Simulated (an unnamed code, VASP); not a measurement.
# Al2Cu: VASP beside the unnamed code

```
Al Cu
1.0
     4.21730    0.00000    0.00000
     0.00000    4.21730    0.00000
     0.00000    0.00000    3.11550
Al Cu
2 1
Cartesian
  2.1086 0.0000 1.5577
  0.0000 2.1086 1.5577
  0.0000 0.0000 0.0000
```

Alike in both runs: task single point; functional PBE; k mesh 10 × 10 × 14; occupations gaussian, width 0.15 eV; no spin polarisation.

|  | VASP | unnamed code |
| --- | --- | --- |
| version | VASP 6.6.1 | unnamed code |
| potentials or method | VASP PAW PBE potentials, release 64 (Al, Cu) | scalar-relativistic, plane waves, PAW |
| plane-wave cutoff (eV) | 520 | 520 |
| valence electrons in the cell | 17 | 25 |

|  | VASP | unnamed code | unnamed code less VASP |
| --- | --- | --- | --- |
| gap on the k mesh at the Fermi level (eV) | none | none | - |
| pressure (GPa) | -8.0 | -8.0 | -0.02 |
| traceless stress, the component that is largest in VASP (GPa) | -1.96 | -1.99 | -0.030 |

A gap of «none» marks a metal or a gap that the smearing closes. VASP's potentials hold 17 valence electrons a cell and the unnamed code's 25, so a difference there can come from the potentials and not from the codes.

How long it took:

|  | VASP | unnamed code |
| --- | --- | --- |
| wall time | not given | 14 s |
| run on | 1 core | 2 threads |
| processor | Intel Xeon Platinum 8559C (Emerald Rapids) | Arm Neoverse N1 |
| launch command | `mpirun -np 1 vasp_std > vasp.out` | `dft run input.yaml --threads 2 --pin off --max-ram 4096MiB --backend cpu --events-out ev --progress --plain --runs-dir out` |

Each time is that of a single run on a shared host, so it is rough. A run may also have computed things that aren't shown. The unnamed code was a development build. These times show the scale of the cost.
